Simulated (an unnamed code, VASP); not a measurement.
## One calculation of C, two programs

```
CELL_PARAMETERS angstrom
1.23242 0.71154 6.92878
-1.23242 0.71154 6.92878
0.00000 -1.42307 6.92878
ATOMIC_POSITIONS crystal
C 0.08119 0.08119 0.08119
C 0.91881 0.91881 0.91881
C 0.25212 0.25212 0.25212
C 0.74788 0.74788 0.74788
```

Alike in both runs: functional PBE; dispersion D3(BJ); k mesh 18 × 18 × 18; occupations gaussian, width 0.01 eV; no spin polarisation.

The unnamed code relaxed the structure, and its values are those at the end. VASP's run is a single point on that final structure, the one shown.

|  | VASP | unnamed code |
| --- | --- | --- |
| version | VASP 6.6.1 | unnamed code |
| potentials or method | VASP PAW PBE potentials, release 64 (C) | scalar-relativistic, plane waves, PAW |
| plane-wave cutoff (eV) | 520 | 420 |
| valence electrons in the cell | 16 | 16 |

|  | VASP | unnamed code | unnamed code less VASP |
| --- | --- | --- | --- |
| gap on the k mesh at the Fermi level (eV) | 0.25 | 0.25 | 0.000 |
| least direct gap on the mesh (eV) | 0.25 | 0.25 | 0.000 |
| pressure (GPa) | 0.4 | 0.0 | -0.43 |

How long it took:

- unnamed code: 25 s of wall time on 1 thread of an AMD EPYC 9R45 (Zen 5), started by `dft run input.yaml --threads 1 --pin off --max-ram 3072MiB --backend cpu --events-out ev --progress --plain --runs-dir out`.

Each time is that of a single run on a host shared with other jobs, which can slow it. The unnamed code's time covers its whole relaxation, of 5 steps. The unnamed code was a development build.
